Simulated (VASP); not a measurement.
# Al in VASP: single point with PBE

Aim: the single point of Al with PBE.

All numbers are computed with VASP 6.6.1; they aren't measurements. Logs are shortened: lines on timing, memory, paths and dates and some standing lists are left out, and cuts for length are marked.

**1. The cell of the first run**

The cell holds a slab with vacuum, 4 atoms: a = 3.003 Å, b = 3.003 Å, c = 28.127 Å, α = 90.00°, β = 90.00°, γ = 120.00°.

**2. Single point, PBE**

File INCAR:

```
PREC = Accurate
ENCUT = 400
EDIFF = 1E-6
ISMEAR = 1
SIGMA = 0.1
LREAL = False
LASPH = True
NELM = 120
ALGO = Normal
ISIF = 2
LWAVE = False
LCHARG = False
LDIPOL = True
IDIPOL = 3
DIPOL = 0.5 0.5 0.665
GGA = PE
NBANDS = 14
GGA_COMPAT = False
NELMDL = -8
```

File KPOINTS:

```
Automatic mesh
0
Gamma
  15 15 1
```

File POSCAR:

```
Al
1.0
    3.0028735734      0.0000000291      0.0000000000
   -1.5014368119      2.6005647843      0.0000000000
    0.0000000000      0.0000000000     28.1269674923
Al
4
Direct
    0.3333333333      0.6666666667      0.5451889712
    0.0000000000      0.0000000000      0.6252869701
    0.6666666667      0.3333333333      0.7045406959
    0.3333333333      0.6666666667      0.7846371385
```

Potentials or basis: VASP PAW PBE potentials, release 64 (Al).

Command:

```console
$ cat potpaw_PBE.64/Al/POTCAR > POTCAR
$ mpirun -np 1 vasp_std > vasp.out
```

OUTCAR:

```text
PREC = Accurate
   ENCUT = 400
   EDIFF = 1E-6
   ISMEAR = 1
   LREAL = False
   LASPH = True
   NELM = 120
   ISIF = 2
   GGA = PE
   NELMDL = -8

 ion  position               nearest neighbor table
   1  0.333  0.667  0.545-   2 2.84   2 2.84   2 2.84
   2  0.000  0.000  0.625-   3 2.82   3 2.82   3 2.82   1 2.84   1 2.84   1 2.84
   3  0.667  0.333  0.705-   2 2.82   2 2.82   2 2.82   4 2.84   4 2.84   4 2.84
   4  0.333  0.667  0.785-   3 2.84   3 2.84   3 2.84

  LATTYP: Found a hexagonal cell.
 ALAT       =     3.0028735734
 C/A-ratio  =     9.3666838796

  Lattice vectors:

 A1 = (   3.0028735734,   0.0000000291,   0.0000000000)
 A2 = (  -1.5014368119,   2.6005647843,   0.0000000000)
 A3 = (   0.0000000000,   0.0000000000,  28.1269674923)

Analysis of symmetry for initial positions (statically):
=====================================================================
 Subroutine PRICEL returns:
 Original cell was already a primitive cell.

 Routine SETGRP: Setting up the symmetry group for a
 hexagonal supercell.

 Subroutine GETGRP returns: Found 12 space group operations
 (whereof  6 operations were pure point group operations)
 out of a pool of 24 trial point group operations.

The static configuration has the point symmetry C_3v.
 The point group associated with its full space group is D_3d.

Analysis of symmetry for dynamics (positions and initial velocities):
=====================================================================
 Subroutine PRICEL returns:
 Original cell was already a primitive cell.

 Routine SETGRP: Setting up the symmetry group for a
 hexagonal supercell.

 Subroutine GETGRP returns: Found 12 space group operations
 (whereof  6 operations were pure point group operations)
 out of a pool of 24 trial point group operations.

The dynamic configuration has the point symmetry C_3v.
 The point group associated with its full space group is D_3d.

 Subroutine INISYM returns: Found 12 space group operations
 (whereof  6 operations are pure point group operations),
 and found     1 'primitive' translations

----------------------------------------------------------------------------------------

                                     Primitive cell

  volume of cell :     219.6482

  direct lattice vectors                    reciprocal lattice vectors
     3.002873573  0.000000029  0.000000000     0.333014351  0.192265930  0.000000000
    -1.501436812  2.600564784  0.000000000    -0.000000004  0.384531853  0.000000000
     0.000000000  0.000000000 28.126967492     0.000000000  0.000000000  0.035553068

  length of vectors
     3.002873573  3.002873573 28.126967492     0.384531853  0.384531853  0.035553068

  position of ions in fractional coordinates (direct lattice)
     0.333333333  0.666666667  0.545188971
     0.000000000  0.000000000  0.625286970
     0.666666667  0.333333333  0.704540696
     0.333333333  0.666666667  0.784637139

  ion indices of the primitive-cell ions
   primitive index   ion index
                 1           1
                 2           2
                 3           3
                 4           4

----------------------------------------------------------------------------------------

 KPOINTS: Automatic mesh

Automatic generation of k-mesh.
 Grid dimensions read from file:
 generate k-points for:   15   15    1

 Generating k-lattice:

  Cartesian coordinates                     Fractional coordinates (reciprocal lattice)
     0.022200957  0.012817729  0.000000000     0.066666667  0.000000000  0.000000000
    -0.000000000  0.025635457  0.000000000     0.000000000  0.066666667  0.000000000
     0.000000000  0.000000000  0.035553068     0.000000000  0.000000000  1.000000000

  Length of vectors
     0.025635457  0.025635457  0.035553068

  Shift w.r.t. Gamma in fractional coordinates (k-lattice)
     0.000000000  0.000000000  0.000000000

 Subroutine IBZKPT returns following result:
 ===========================================

 Found     27 irreducible k-points:

 Following reciprocal coordinates:
            Coordinates               Weight
  0.000000  0.000000  0.000000      1.000000
  0.066667 -0.000000  0.000000      6.000000
  0.133333 -0.000000  0.000000      6.000000
  0.200000  0.000000  0.000000      6.000000
  0.266667 -0.000000  0.000000      6.000000
  0.333333  0.000000  0.000000      6.000000
[... 16 lines left out ...]
  0.333333  0.200000  0.000000     12.000000
  0.400000  0.200000  0.000000      6.000000
 [... further k-points ...]
   k-points           NKPTS =     27   k-points in BZ     NKDIM =     27   number of bands    NBANDS=     14
   number of dos      NEDOS =    301   number of ions     NIONS =      4
   total plane-waves  NPLWV =  76800
   dimension x,y,z NGX =    20 NGY =   20 NGZ =  192
   dimension x,y,z NGXF=    40 NGYF=   40 NGZF=  384
   ions per type =               4
   NGX,Y,Z   is equivalent  to a cutoff of  11.07, 11.07, 11.35 a.u.
   NGXF,Y,Z  is equivalent  to a cutoff of  22.14, 22.14, 22.70 a.u.
 SYSTEM =  unknown system
   PREC   = accura    normal or accurate (medium, high low for compatibility)
   ISTART =      0    job   : 0-new  1-cont  2-samecut
   ICHARG =      2    charge: 1-file 2-atom 10-const
   ISPIN  =      1    spin polarized calculation?
   LNONCOLLINEAR =      F non collinear calculations
   LSORBIT =      F    spin-orbit coupling
   LASPH  =      T    aspherical Exc in radial PAW
   ENCUT  =  400.0 eV  29.40 Ry    5.42 a.u.   4.90  4.90 45.87*2*pi/ulx,y,z
   NELM   =    120;   NELMIN=  2; NELMDL= -8     # of ELM steps
   EDIFF  = 0.1E-05   stopping-criterion for ELM
   LREAL  =      F    real-space projection
   EDIFFG = 0.1E-04   stopping-criterion for IOM
   NSW    =      0    number of steps for IOM
   IBRION =     -1    ionic relax: 0-MD 1-quasi-New 2-CG
   NFREE  =      0    steps in history (QN), initial steepest desc. (CG)
   ISIF   =      2    stress and relaxation
   ISYM   =      2    0-nonsym 1-usesym 2-fastsym
   POTIM  = 0.5000    time-step for ionic-motion
   TEBEG  =    0.0;   TEEND  =   0.0 temperature during run
   PSTRESS=    0.0 pullay stress
   NELECT =      12.0000    total number of electrons
   NUPDOWN=      -1.0000    fix difference up-down
   EMIN   =  10.00;   EMAX   =-10.00  energy-range for DOS
   EFERMI =   0.00;   METHOD = LEGACY
   ISMEAR =     1;   SIGMA  =   0.10  broadening in eV -4-tet -1-fermi 0-gaus
   EFERMI_NEDOS =   21; number of points for ismear=-14 and -15
   IALGO  =     38    algorithm
   IMIX   =      4    mixing-type and parameters
     AMIX     =   0.40;   BMIX     =  1.00
     AMIX_MAG =   1.60;   BMIX_MAG =  1.00
  volume/ion in A,a.u.               =      54.91       370.56
  Fermi-wavevector in a.u.,A,eV,Ry     =   0.621192  1.173883  5.250214  0.385880
  Thomas-Fermi vector in A             =   1.680610
   LORBIT       =      0    0 simple, 1 ext, 2 COOP (PROOUT), +10 PAW based schemes
   GGA     = PE    functional components
   LHFCALC =     F    Hartree Fock is set to
   AEXX    =    0.0000 exact exchange contribution
   IVDW    =     0    specifies the selected vdW correction
   LEPSILON=     F    determine dielectric tensor
   LRPA    =     F    only Hartree local field effects (RPA)
 non-spin polarized calculation
 Methfessel and Paxton  Order N= 1 SIGMA  =   0.10
  energy-cutoff  :      400.00
  volume of cell :      219.65
 maximum number of plane-waves:      4053
 NGX is ok and might be reduce to    20

 dipolmoment           0.000000      0.000000     -0.000142 electrons x Angstroem

 number of electron      12.0000000 magnetization

 dipolmoment           0.000000      0.000000      0.000131 electrons x Angstroem

 Free energy of the ion-electron system (eV)
  ---------------------------------------------------
  ext. energy  EPLUGINS =         0.00000000
  ---------------------------------------------------
  free energy    TOTEN  =       -14.01482122 eV

  energy without entropy =      -14.01521567  energy(sigma->0) =      -14.01495270

 E-fermi :  -0.4082     XC(G=0):  -3.8462

 val. band max:       -0.4175107953   @ k =   0.3333   0.2000   0.0000
 cond. band min:      -0.3293231958   @ k =   0.3333   0.3333   0.0000
 fundamental gap:      0.0881875995
 Fermi energy:        -0.4082382407

 k-point     1 :       0.0000    0.0000    0.0000
  band No.  band energies     occupation
      1     -10.7105      2.00000
      2      -9.5542      2.00000
      3      -7.8210      2.00000
      4      -5.3987      2.00000
      5      -3.0719      2.00000
      6      -0.0117     -0.00000
      7       2.3498      0.00000
      8       3.4395      0.00000
      9       3.7068      0.00000
     10       4.4733      0.00000
     11       4.5955      0.00000
     12       6.0511      0.00000
     13       6.1661      0.00000
     14       8.1450      0.00000

 k-point     2 :       0.0667   -0.0000    0.0000
  band No.  band energies     occupation
      1     -10.6135      2.00000
      2      -9.4578      2.00000
      3      -7.7253      2.00000
      4      -5.3031      2.00000
      5      -2.9812      2.00000
      6       0.0788     -0.00000
      7       2.4407      0.00000
      8       3.5351      0.00000
      9       3.8042      0.00000
     10       4.5653      0.00000
     11       4.6906      0.00000
     12       6.1360      0.00000
     13       6.2467      0.00000
     14       7.2180      0.00000

 k-point     3 :       0.1333   -0.0000    0.0000
  band No.  band energies     occupation
      1     -10.3229      2.00000
      2      -9.1688      2.00000
      3      -7.4387      2.00000
      4      -5.0167      2.00000
      5      -2.7095      2.00000
      6       0.3471     -0.00000
      7       2.7028      0.00000
      8       3.8136      0.00000
      9       4.0916      0.00000
     10       4.7406      0.00000
     11       4.9382      0.00000
     12       5.1551      0.00000
     13       5.9562      0.00000
     14       6.4315      0.00000

 k-point     4 :       0.2000    0.0000    0.0000
  band No.  band energies     occupation
      1      -9.8398      2.00000
      2      -8.6886      2.00000
      3      -6.9625      2.00000
      4      -4.5415      2.00000
      5      -2.2588      2.00000
      6       0.7700     -0.00000
      7       2.6193      0.00000
      8       3.3356      0.00000
      9       3.8243      0.00000
     10       4.3300      0.00000
     11       4.5920      0.00000
     12       5.2726      0.00000
     13       5.4697      0.00000
     14       5.5200      0.00000

 k-point     5 :       0.2667   -0.0000    0.0000
  band No.  band energies     occupation
      1      -9.1661      2.00000
      2      -8.0189      2.00000
      3      -6.2989      2.00000
      4      -3.8813      2.00000
      5      -1.6382      2.00000
      6       0.5419     -0.00000
      7       1.4364     -0.00000
      8       1.9178      0.00000
      9       3.3284      0.00000
     10       3.9534      0.00000
     11       4.9910      0.00000
[... 276 lines left out ...]
 k-point    22 :       0.2667    0.2000    0.0000
  band No.  band energies     occupation
      1      -7.1626      2.00000
      2      -6.0289      2.00000
      3      -4.3336      2.00000
      4      -2.0027      2.00000
      5      -1.5431      2.00000
      6      -0.4598      1.75734
      7      -0.2714     -0.06572
      8       0.3436     -0.00000
      9       0.9280     -0.00000
     10       1.3489     -0.00000
     11       2.6452      0.00000
     12       3.3014      0.00000
     13       3.9028      0.00000
     14       5.0531      0.00000

 k-point    23 :       0.3333    0.2000    0.0000
  band No.  band energies     occupation
      1      -6.0300      2.00000
      2      -4.9077      2.00000
      3      -3.3073      2.00000
      4      -3.1817      2.00000
      5      -2.1036      2.00000
      6      -0.8701      2.00000
      7      -0.4503      1.64715
      8      -0.4175      1.15620
      9       0.7029     -0.00000
     10       1.4430     -0.00000
     11       2.0030      0.00000
     12       2.4670      0.00000
     13       4.1604      0.00000
     14       4.4240      0.00000

 k-point    24 :       0.4000    0.2000    0.0000
  band No.  band energies     occupation
      1      -4.7277      2.00000
      2      -4.7174      2.00000
      3      -3.6814      2.00000
      4      -3.5501      2.00000
      5      -2.0942      2.00000
      6      -1.6838      2.00000
      7      -0.6177      2.01165
      8       0.1301     -0.00000
      9       0.7703     -0.00000
     10       0.8053     -0.00000
     11       2.1619      0.00000
     12       2.6075      0.00000
     13       3.0360      0.00000
     14       4.5475      0.00000

 [... further k-points ...]

------------------------ aborting loop because EDIFF is reached ----------------------------------------

 vacuum level on the upper side and lower side of the slab       (xc-potential included)        -0.173        -0.176

  FORCE on cell =-STRESS in cart. coord.  units (eV):
  Direction    XX          YY          ZZ          XY          YZ          ZX
  --------------------------------------------------------------------------------------
  -------------------------------------------------------------------------------------
  Total       -3.3244577     -3.3244577      0.0475816     -0.0000000     -0.0000000     -0.0000000
  in kB      -24.2495536    -24.2495536      0.3470742     -0.0000000     -0.0000000     -0.0000000
  external PRESSURE =     -16.0506777 kB  Pullay stress =       0.0000000 kB

 VOLUME and BASIS-vectors are now :
 -----------------------------------------------------------------------------
  energy-cutoff  :      400.00
  volume of cell :      219.65
      direct lattice vectors                 reciprocal lattice vectors
     3.002873573  0.000000029  0.000000000     0.333014351  0.192265930  0.000000000
    -1.501436812  2.600564784  0.000000000    -0.000000004  0.384531853  0.000000000
     0.000000000  0.000000000 28.126967492     0.000000000  0.000000000  0.035553068

 POSITION                                       TOTAL-FORCE (eV/Angst)
 -----------------------------------------------------------------------------------
     -0.00000      1.73371     15.33451         0.000000      0.000000     -0.006894
      0.00000      0.00000     17.58743         0.000000     -0.000000     -0.004107
      1.50144      0.86685     19.81659        -0.000000      0.000000      0.004107
     -0.00000      1.73371     22.06946        -0.000000     -0.000000      0.006894
 -----------------------------------------------------------------------------------
    total drift:                                0.000000     -0.000000      0.003118

  FREE ENERGIE OF THE ION-ELECTRON SYSTEM (eV)
  ---------------------------------------------------
  free  energy   TOTEN  =       -14.0148212175 eV

  energy  without entropy=      -14.0152156653  energy(sigma->0) =      -14.01495270

 vacuum level on the upper side and lower side of the slab         3.566         3.562
```

It took 76 s on 1 thread of Intel Xeon 8481C, shared host; peak memory 0.27 GiB.

What came out:

- Free energy: -14.0148 eV
- Largest force: 0.007 eV/Å
- Band gap on the k mesh: zero (bands 6 and 7 overlap by 2.08 eV)

Forces in eV/Å, atoms in the order of the input:
```
Al   0.000  0.000 -0.007
Al   0.000  0.000 -0.004
Al   0.000  0.000  0.004
Al   0.000  0.000  0.007
```

The gap in the log of VASP goes by the Fermi energy; the results here count the filled bands.